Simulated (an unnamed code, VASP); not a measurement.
# H: VASP beside the unnamed code

The input INCAR:

```
PREC = Accurate
ENCUT = 1230
EDIFF = 1E-7
ISMEAR = 0
SIGMA = 0.02
LREAL = False
LASPH = True
NELM = 120
ALGO = Normal
ISIF = 3
LWAVE = False
LCHARG = False
GGA = PE
IBRION = 2
NSW = 100
EDIFFG = -0.005
GGA_COMPAT = False
NELMIN = 4
```

File KPOINTS:

```
Automatic mesh
0
Gamma
  9 9 6
```

POSCAR

```
H
1.0
    3.8401304226      0.0000000000      0.0000000000
   -1.9200652113      3.3256504998      0.0000000000
    0.0000000000      0.0000000000      5.0466615500
H
4
Direct
    0.3333333300      0.6666666700      0.1764958800
    0.6666666700      0.3333333300      0.6764958800
    0.6666666700      0.3333333300      0.8235041200
    0.3333333300      0.6666666700      0.3235041200
```

Input for the unnamed code:

```yaml
crystal:
  lattice:
    - [3.8401304226, 0.0, 0.0]
    - [-1.9200652113, 3.3256504998, 0.0]
    - [0.0, 0.0, 5.04666155]
  atoms:
    - { symbol: H, position: [0.33333333, 0.66666667, 0.17649588] }
    - { symbol: H, position: [0.66666667, 0.33333333, 0.67649588] }
    - { symbol: H, position: [0.66666667, 0.33333333, 0.82350412] }
    - { symbol: H, position: [0.33333333, 0.66666667, 0.32350412] }
basis:
  ecutwfc: 420
kpoints:
  mp_grid: { grid: [9, 9, 6] }
hamiltonian:
  xc: pbe
scf:
  occupations: { method: gaussian, width: 0.02 }
output:
  forces: true
  stress: true
  eigenvalues: true
relax:
  adjacent_minimum: "off"
  f_tol: 0.005
  max_steps: 80
  cell: { stress_tol: 0.05 }
```

Alike in both runs: task relaxation of cell and atoms; functional PBE; k mesh 9 × 9 × 6; occupations gaussian, width 0.02 eV; no spin polarisation.

```csv
,VASP,unnamed code
version,VASP 6.6.1,unnamed code
potentials or method,"VASP PAW PBE potentials, release 64 (H_h)","scalar-relativistic, plane waves, PAW"
plane-wave cutoff (eV),1230,420
valence electrons in the cell,4,4
```

The unnamed code gave:

* gap on the k mesh at the Fermi level, each at its own relaxed structure (eV): 9.32
* relaxed volume (Å³/atom): 16.47
* relaxed length of the cell vector where the two differ most in proportion (Å): 3.871

Q: What did VASP give for the same quantities?

A: gap on the k mesh at the Fermi level, each at its own relaxed structure (eV): 9.29; relaxed volume (Å³/atom): 16.14; relaxed length of the cell vector where the two differ most in proportion (Å): 3.840.

Time and hardware:

|  | VASP | unnamed code |
| --- | --- | --- |
| wall time | not given | 8.8 s |
| run on | 1 core | 1 thread |
| processor | AMD EPYC 7R13 (Zen 3) | Arm Neoverse V1 |
| launch command | `mpirun -np 1 vasp_std > vasp.out` | `dft run input.yaml --threads 1 --pin off --max-ram 2560MiB --backend cpu --events-out ev --progress --plain --runs-dir out` |

Each time is that of a single run on a host shared with other jobs, which can slow it. The unnamed code's time covers its whole relaxation, of 7 steps. The unnamed code was a development build. These times show the scale of the cost.
